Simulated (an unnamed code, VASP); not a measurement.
## BP in VASP and in the unnamed code

POSCAR

```
BP
1.0
    0.0756105226      2.3439262006      2.3439262006
    2.3439262006      0.0756105226      2.3439262006
    2.3439262006      2.3439262006      0.0756105226
B P
1 1
Direct
    0.0007084724      0.0007084724      0.0007084724
    0.2492915276      0.2492915276      0.2492915276
```

INCAR.step1

```
ALGO = Normal ; EDIFF = 1E-5
ENCUT = 520 ; GGA = PE
ISIF = 2 ; ISMEAR = 0
LASPH = True ; LCHARG = False
LREAL = False ; LWAVE = True
NBANDS = 11 ; NELM = 60
PREC = Accurate ; SIGMA = 0.01
```

Contents of INCAR.step2:

```
ALGO = Normal ; EDIFF = 1E-6
ENCUT = 520 ; GGA = PE
HFSCREEN = 0.2079 ; ISIF = 2
ISMEAR = 0 ; ISTART = 1
LASPH = True ; LCHARG = False
LHFCALC = True ; LREAL = False
LWAVE = False ; NBANDS = 11
NELM = 60 ; PREC = Accurate
PRECFOCK = Normal ; SIGMA = 0.01
```

The input KPOINTS:

```
k-points
0
Gamma
  6 6 6
```

Input for the unnamed code:

```yaml
crystal:
  lattice:
    - [0.0756105226, 2.3439262006, 2.3439262006]
    - [2.3439262006, 0.0756105226, 2.3439262006]
    - [2.3439262006, 2.3439262006, 0.0756105226]
  atoms:
    - { symbol: B, position: [0.0007084724, 0.0007084724, 0.0007084724] }
    - { symbol: P, position: [0.2492915276, 0.2492915276, 0.2492915276] }
kpoints:
  mp_grid: { grid: [6, 6, 6] }
  band_path:
    path:
      - [0.0, 0.0, 0.0]
      - [-0.5, -0.5, 0.0]
      - [-0.375, -0.375, 0.25]
      - [-0.375, 0.0, 0.375]
      - [0.0, 0.0, 0.5]
      - [-0.5, -0.25, 0.25]
      - [-0.002604, 0.4375, 0.4375]
    npoints: 1
hamiltonian:
  xc: hse06
scf:
  occupations: { method: fixed }
  n_extra_bands: 4
output:
  forces: true
  stress: true
  eigenvalues: true
  write_density: true
  write_potential: true
  elf: true
  volumetric_format: npy
```

Change from the starting cell: shear_111 strain +5.0%.

Alike in both runs: task single point; functional HSE06; k mesh 6 × 6 × 6; no spin polarisation.

|  | VASP | unnamed code |
| --- | --- | --- |
| version | VASP 6.6.1 | unnamed code |
| potentials or method | VASP PAW PBE potentials, release 64 (B, P) | plane waves, PAW |
| plane-wave cutoff (eV) | 520 | 420 |
| occupations | gaussian, width 0.01 eV | fixed |
| valence electrons in the cell | 8 | 8 |

|  | VASP | unnamed code | unnamed code less VASP |
| --- | --- | --- | --- |
| gap on the k mesh at the Fermi level (eV) | 1.85 | 1.86 | +0.005 |
| pressure (GPa) | -9.0 | -8.5 | +0.48 |
| traceless stress, the component that is largest in VASP (GPa) | -5.76 | -5.76 | +0.001 |
| rms of the force components (eV/Å) | 0.008 | 0.012 | +0.0039 |

Atom by atom the forces differ by 0.004 eV/Å (rms over components). The unnamed code's warnings: stress exchange threshold loose, stress scf threshold loose.

Cost of the runs:

|  | VASP | unnamed code |
| --- | --- | --- |
| wall time | not given | 23 s |
| run on | 1 core | 2 threads |
| processor | Intel Xeon Platinum 8259CL (Skylake/Cascade Lake) | not recorded |
| launch command | `mpirun -np 1 vasp_std > vasp.out` | `dft run input.yaml --threads 2 --pin off --max-ram 2211MiB --backend cpu --events-out ev --progress --plain --runs-dir out` |

Each run was timed once on a shared host, so it is rough. A run may also have computed things that aren't shown. The unnamed code was a development build.
